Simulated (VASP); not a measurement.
# Ir (Fm-3m) in VASP: single point with r2SCAN

Aim: the single point of Ir with r2SCAN.

All numbers are computed with VASP 6.6.1; they aren't measurements. Logs are shortened: lines on timing, memory, paths and dates and some standing lists are left out, and cuts for length are marked.

## Step 1: The cell of the first run

It takes space group Fm-3m (No. 225, cubic). Conventional cell: a = 3.839 Å, b = 3.839 Å, c = 3.839 Å, α = 90.00°, β = 90.00°, γ = 90.00°. Ir (site symmetry m-3m) has 12 Ir at 2.71 Å within 3.6 Å.

## Step 2: Single point, r2SCAN

POSCAR

```
Ir
1.0
    0.0000000000      1.9197000000      1.9197000000
    1.9197000000      0.0000000000      1.9197000000
    1.9197000000      1.9197000000      0.0000000000
Ir
1
Direct
    0.0000000000      0.0000000000      0.0000000000
```

INCAR.step1

```
ALGO = Normal
EDIFF = 1E-5
ENCUT = 550
GGA = PE
GGA_COMPAT = F
ISMEAR = 0
LASPH = T
LCHARG = F
LREAL = F
LWAVE = T
NBANDS = 10
NELM = 120
PREC = Accurate
SIGMA = 0.15
```

INCAR.step2

```
ALGO = Normal
EDIFF = 1E-6
ENCUT = 550
GGA_COMPAT = F
ISIF = 2
ISMEAR = 0
ISTART = 1
LASPH = T
LCHARG = F
LMIXTAU = T
LREAL = F
LWAVE = F
METAGGA = R2SCAN
NBANDS = 10
NELM = 120
PREC = Accurate
SIGMA = 0.15
```

KPOINTS

```
k-points
0
Gamma
  22 22 22
```

Potentials or basis: VASP PAW PBE potentials, release 64 (Ir).

Started as:

```sh
$ cat potpaw_PBE.64/Ir/POTCAR > POTCAR
$ cp INCAR.step1 INCAR
$ mpirun -np 1 vasp_std > vasp.out
$ cp INCAR.step2 INCAR
$ mpirun -np 1 vasp_std > vasp.out
```

OUTCAR:

```text
EDIFF = 1E-6
   ENCUT = 550
   ISIF = 2
   ISMEAR = 0
   ISTART = 1
   LASPH = T
   LREAL = F
   METAGGA = R2SCAN
   NELM = 120
   PREC = Accurate

 ion  position               nearest neighbor table
   1  0.000  0.000  0.000-

  LATTYP: Found a face centered cubic cell.
 ALAT       =     3.8394000000

  Lattice vectors:

 A1 = (   0.0000000000,   1.9197000000,   1.9197000000)
 A2 = (   1.9197000000,   0.0000000000,   1.9197000000)
 A3 = (   1.9197000000,   1.9197000000,   0.0000000000)

Analysis of symmetry for initial positions (statically):
=====================================================================
 Subroutine PRICEL returns:
 Original cell was already a primitive cell.

 Routine SETGRP: Setting up the symmetry group for a
 face centered cubic supercell.

 Subroutine GETGRP returns: Found 48 space group operations
 (whereof 48 operations were pure point group operations)
 out of a pool of 48 trial point group operations.

The static configuration has the point symmetry O_h .

Analysis of symmetry for dynamics (positions and initial velocities):
=====================================================================
 Subroutine PRICEL returns:
 Original cell was already a primitive cell.

 Routine SETGRP: Setting up the symmetry group for a
 face centered cubic supercell.

 Subroutine GETGRP returns: Found 48 space group operations
 (whereof 48 operations were pure point group operations)
 out of a pool of 48 trial point group operations.

The dynamic configuration has the point symmetry O_h .

 Subroutine INISYM returns: Found 48 space group operations
 (whereof 48 operations are pure point group operations),
 and found     1 'primitive' translations

----------------------------------------------------------------------------------------

                                     Primitive cell

  volume of cell :      14.1491

  direct lattice vectors                    reciprocal lattice vectors
     0.000000000  1.919700000  1.919700000    -0.260457363  0.260457363  0.260457363
     1.919700000  0.000000000  1.919700000     0.260457363 -0.260457363  0.260457363
     1.919700000  1.919700000  0.000000000     0.260457363  0.260457363 -0.260457363

  length of vectors
     2.714865776  2.714865776  2.714865776     0.451125386  0.451125386  0.451125386

  position of ions in fractional coordinates (direct lattice)
     0.000000000  0.000000000  0.000000000

  ion indices of the primitive-cell ions
   primitive index   ion index
                 1           1

----------------------------------------------------------------------------------------

 KPOINTS: k-points

Automatic generation of k-mesh.
 Grid dimensions read from file:
 generate k-points for:   22   22   22

 Generating k-lattice:

  Cartesian coordinates                     Fractional coordinates (reciprocal lattice)
    -0.011838971  0.011838971  0.011838971     0.045454545  0.000000000  0.000000000
     0.011838971 -0.011838971  0.011838971     0.000000000  0.045454545  0.000000000
     0.011838971  0.011838971 -0.011838971     0.000000000  0.000000000  0.045454545

  Length of vectors
     0.020505699  0.020505699  0.020505699

  Shift w.r.t. Gamma in fractional coordinates (k-lattice)
     0.000000000  0.000000000  0.000000000

 Subroutine IBZKPT returns following result:
 ===========================================

 Found    328 irreducible k-points:

 Following reciprocal coordinates:
            Coordinates               Weight
  0.000000  0.000000  0.000000      1.000000
  0.045455  0.000000  0.000000      8.000000
  0.090909  0.000000  0.000000      8.000000
  0.136364  0.000000  0.000000      8.000000
  0.181818  0.000000  0.000000      8.000000
  0.227273  0.000000  0.000000      8.000000
[... 16 lines left out ...]
  0.500000  0.045455  0.000000     24.000000
 -0.454545  0.045455  0.000000     24.000000
 [... further k-points ...]
   k-points           NKPTS =    328   k-points in BZ     NKDIM =    328   number of bands    NBANDS=     10
   number of dos      NEDOS =    301   number of ions     NIONS =      1
   total plane-waves  NPLWV =  13824
   dimension x,y,z NGX =    24 NGY =   24 NGZ =   24
   dimension x,y,z NGXF=    48 NGYF=   48 NGZF=   48
   ions per type =               1
   NGX,Y,Z   is equivalent  to a cutoff of  14.70, 14.70, 14.70 a.u.
   NGXF,Y,Z  is equivalent  to a cutoff of  29.39, 29.39, 29.39 a.u.
 SYSTEM =  unknown system
   PREC   = accura    normal or accurate (medium, high low for compatibility)
   ISTART =      1    job   : 0-new  1-cont  2-samecut
   ICHARG =      0    charge: 1-file 2-atom 10-const
   ISPIN  =      1    spin polarized calculation?
   LNONCOLLINEAR =      F non collinear calculations
   LSORBIT =      F    spin-orbit coupling
   LASPH  =      T    aspherical Exc in radial PAW
   ENCUT  =  550.0 eV  40.42 Ry    6.36 a.u.   5.19  5.19  5.19*2*pi/ulx,y,z
   NELM   =    120;   NELMIN=  2; NELMDL=  0     # of ELM steps
   EDIFF  = 0.1E-05   stopping-criterion for ELM
   LREAL  =      F    real-space projection
   EDIFFG = 0.1E-04   stopping-criterion for IOM
   NSW    =      0    number of steps for IOM
   IBRION =     -1    ionic relax: 0-MD 1-quasi-New 2-CG
   NFREE  =      0    steps in history (QN), initial steepest desc. (CG)
   ISIF   =      2    stress and relaxation
   ISYM   =      2    0-nonsym 1-usesym 2-fastsym
   POTIM  = 0.5000    time-step for ionic-motion
   TEBEG  =    0.0;   TEEND  =   0.0 temperature during run
   PSTRESS=    0.0 pullay stress
   NELECT =       9.0000    total number of electrons
   NUPDOWN=      -1.0000    fix difference up-down
   EMIN   =  10.00;   EMAX   =-10.00  energy-range for DOS
   EFERMI =   0.00;   METHOD = LEGACY
   ISMEAR =     0;   SIGMA  =   0.15  broadening in eV -4-tet -1-fermi 0-gaus
   EFERMI_NEDOS =   21; number of points for ismear=-14 and -15
   IALGO  =     38    algorithm
   IMIX   =      4    mixing-type and parameters
     AMIX     =   0.40;   BMIX     =  1.00
     AMIX_MAG =   1.60;   BMIX_MAG =  1.00
  volume/ion in A,a.u.               =      14.15        95.48
  Fermi-wavevector in a.u.,A,eV,Ry     =   1.407923  2.660589 26.970118  1.982248
  Thomas-Fermi vector in A             =   2.530133
   LORBIT       =      0    0 simple, 1 ext, 2 COOP (PROOUT), +10 PAW based schemes
   METAGGA = R2SCAN    functional components
   LHFCALC =     F    Hartree Fock is set to
   AEXX    =    0.0000 exact exchange contribution
   IVDW    =     0    specifies the selected vdW correction
   LEPSILON=     F    determine dielectric tensor
   LRPA    =     F    only Hartree local field effects (RPA)
 non-spin polarized calculation
 Gauss-broadening in eV      SIGMA  =   0.15
  energy-cutoff  :      550.00
  volume of cell :       14.15
 maximum number of plane-waves:       431
 NGX is ok and might be reduce to    24

 number of electron       9.0000000 magnetization

 Free energy of the ion-electron system (eV)
  ---------------------------------------------------
  ext. energy  EPLUGINS =         0.00000000
  ---------------------------------------------------
  free energy    TOTEN  =       -52.36639540 eV

  energy without entropy =      -52.35434944  energy(sigma->0) =      -52.36037242

 E-fermi :  10.1504     XC(G=0): -15.3273

 val. band max:       10.1485910879   @ k =   0.4091   0.4091   0.0000
 cond. band min:      10.1536399189   @ k =   0.3182   0.1364   0.0000
 fundamental gap:      0.0050488310
 Fermi energy:        10.1503869799

 k-point     1 :       0.0000    0.0000    0.0000
  band No.  band energies     occupation
      1      -1.3533      2.00000
      2       6.1754      2.00000
      3       6.1754      2.00000
      4       6.1754      2.00000
      5       8.8866      2.00000
      6       8.8866      2.00000
      7      25.2763      0.00000
      8      31.1408      0.00000
      9      31.1408      0.00000
     10      31.1408      0.00000

 k-point     2 :       0.0455    0.0000    0.0000
  band No.  band energies     occupation
      1      -1.2568      2.00000
      2       6.1226      2.00000
      3       6.2177      2.00000
      4       6.2177      2.00000
      5       8.8591      2.00000
      6       8.8591      2.00000
      7      25.4423      0.00000
      8      30.6197      0.00000
      9      31.2967      0.00000
     10      31.2967      0.00000

 k-point     3 :       0.0909    0.0000    0.0000
  band No.  band energies     occupation
      1      -0.9738      2.00000
      2       5.9796      2.00000
      3       6.3341      2.00000
      4       6.3341      2.00000
      5       8.7917      2.00000
      6       8.7917      2.00000
      7      25.9129      0.00000
      8      29.4767      0.00000
      9      31.7546      0.00000
     10      31.7546      0.00000

 k-point     4 :       0.1364    0.0000    0.0000
  band No.  band energies     occupation
      1      -0.5259      2.00000
      2       5.7905      2.00000
      3       6.4884      2.00000
      4       6.4884      2.00000
      5       8.7311      2.00000
      6       8.7311      2.00000
      7      26.5932      0.00000
      8      28.1710      0.00000
      9      32.4848      0.00000
     10      32.4848      0.00000

 k-point     5 :       0.1818    0.0000    0.0000
  band No.  band energies     occupation
      1       0.0436      2.00000
      2       5.6249      2.00000
      3       6.6147      2.00000
      4       6.6147      2.00000
      5       8.7558      2.00000
      6       8.7558      2.00000
      7      26.7590      0.00000
      8      27.3974      0.00000
      9      33.4361      0.00000
     10      33.4361      0.00000

 k-point     6 :       0.2273    0.0000    0.0000
  band No.  band energies     occupation
      1       0.6576      2.00000
      2       5.5809      2.00000
      3       6.6428      2.00000
      4       6.6428      2.00000
      5       8.9437      2.00000
      6       8.9437      2.00000
      7      25.4648      0.00000
      8      27.7812      0.00000
      9      34.5092      0.00000
     10      34.5092      0.00000
[... 183 lines left out ...]
 k-point    21 :       0.4091    0.0455    0.0000
  band No.  band energies     occupation
      1       1.8435      2.00000
      2       6.0860      2.00000
      3       6.2620      2.00000
      4       7.6227      2.00000
      5      10.6348      0.00000
      6      10.7753      0.00000
      7      20.0042      0.00000
      8      25.7042      0.00000
      9      31.6327      0.00000
     10      32.4477      0.00000

 k-point    22 :       0.4545    0.0455    0.0000
  band No.  band energies     occupation
      1       1.8488      2.00000
      2       5.9860      2.00000
      3       6.1539      2.00000
      4       8.4900      2.00000
      5      11.0423      0.00000
      6      11.1883      0.00000
      7      18.6325      0.00000
      8      25.2724      0.00000
      9      31.0484      0.00000
     10      31.4673      0.00000

 k-point    23 :       0.5000    0.0455    0.0000
  band No.  band energies     occupation
      1       1.8415      2.00000
      2       5.9448      2.00000
      3       6.0956      2.00000
      4       8.9965      2.00000
      5      11.1157      0.00000
      6      11.5601      0.00000
      7      17.8532      0.00000
      8      25.0787      0.00000
      9      30.8705      0.00000
     10      30.8906      0.00000

 k-point    24 :      -0.4545    0.0455    0.0000
  band No.  band energies     occupation
      1       1.8442      2.00000
      2       5.9655      2.00000
      3       6.0947      2.00000
      4       8.9097      2.00000
      5      10.9737      0.00000
      6      11.5824      0.00000
      7      18.0242      0.00000
      8      25.1178      0.00000
      9      30.7201      0.00000
     10      31.2020      0.00000

 [... further k-points ...]

------------------------ aborting loop because EDIFF is reached ----------------------------------------

  FORCE on cell =-STRESS in cart. coord.  units (eV):
  Direction    XX          YY          ZZ          XY          YZ          ZX
  --------------------------------------------------------------------------------------
  -------------------------------------------------------------------------------------
  Total        0.3679756      0.3679756      0.3679756      0.0000000      0.0000000      0.0000000
  in kB       41.6676967     41.6676967     41.6676967      0.0000000      0.0000000      0.0000000
  external PRESSURE =      41.6676967 kB  Pullay stress =       0.0000000 kB

 VOLUME and BASIS-vectors are now :
 -----------------------------------------------------------------------------
  energy-cutoff  :      550.00
  volume of cell :       14.15
      direct lattice vectors                 reciprocal lattice vectors
     0.000000000  1.919700000  1.919700000    -0.260457363  0.260457363  0.260457363
     1.919700000  0.000000000  1.919700000     0.260457363 -0.260457363  0.260457363
     1.919700000  1.919700000  0.000000000     0.260457363  0.260457363 -0.260457363

 POSITION                                       TOTAL-FORCE (eV/Angst)
 -----------------------------------------------------------------------------------
      0.00000      0.00000      0.00000        -0.000000      0.000000     -0.000000
 -----------------------------------------------------------------------------------
    total drift:                                0.000000      0.000000     -0.000000

  FREE ENERGIE OF THE ION-ELECTRON SYSTEM (eV)
  ---------------------------------------------------
  free  energy   TOTEN  =       -52.3663954026 eV

  energy  without entropy=      -52.3543494376  energy(sigma->0) =      -52.36037242
```

Run time: 2.1 min. Hardware: 1 thread of Intel Xeon (Emerald Rapids), shared host; peak memory 0.19 GiB.

What came out:

```yaml
Free_energy: -52.3664 eV
Pressure: 4.2 GPa
Band_gap_on_the_k_mesh: zero (an odd number of electrons rules out a gap without spin polarisation)
```

Caveat: the cell stands under pressure; the PAW data sets were made with another functional, which shifts forces and pressure a little; spin-orbit coupling is left out, which moves the levels of the heavy elements.
